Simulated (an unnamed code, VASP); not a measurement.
# MgO2: VASP beside the unnamed code

```
CELL_PARAMETERS angstrom
1.68500 0.97283 3.49398
-1.68500 0.97283 3.49398
0.00000 -1.94567 3.49398
ATOMIC_POSITIONS crystal
Mg 0.00000 0.00000 0.00000
O 0.42879 0.42879 0.42879
O 0.57121 0.57121 0.57121
```

Change from the starting cell: strain +0.050 along x and y, +0.000 along z, atoms carried along.

Alike in both runs: task single point; functional PBEsol; k mesh 12 × 12 × 12; occupations gaussian, width 0.05 eV; no spin polarisation.

|  | VASP | unnamed code |
| --- | --- | --- |
| version | VASP 6.6.1 | unnamed code |
| potentials or method | VASP PAW PBE potentials, release 64 (Mg_sv, O) | scalar-relativistic, plane waves, PAW |
| plane-wave cutoff (eV) | 840 | 420 |
| valence electrons in the cell | 22 | 22 |

```csv
,VASP,unnamed code,unnamed code less VASP
gap on the k mesh at the Fermi level (eV),2.29,2.31,+0.024
least direct gap on the mesh (eV),2.29,2.31,+0.024
pressure (GPa),-11.8,-12.1,-0.26
"traceless stress, the component that is largest in VASP (GPa)",5.15,4.50,-0.657
rms of the force components (eV/Å),0.148,0.086,-0.0611
```

VASP's potentials were made for PBE, not for PBEsol. Atom by atom the forces differ by 0.061 eV/Å (rms over components).

Cost of the runs:

|  | VASP | unnamed code |
| --- | --- | --- |
| wall time | not given | 4.9 s |
| run on | 1 core | 1 thread |
| processor | Intel Xeon Platinum 8375C (Ice Lake) | Intel Xeon Platinum 8259CL (Skylake/Cascade Lake) |
| launch command | `mpirun -np 1 vasp_std > vasp.out` | `dft run input.yaml --threads 1 --pin off --max-ram 2560MiB --backend cpu --events-out ev --progress --plain --runs-dir out` |

Each time is that of a single run on a host shared with other jobs, which can slow it. A run may also have computed things that aren't shown. The unnamed code was a development build.
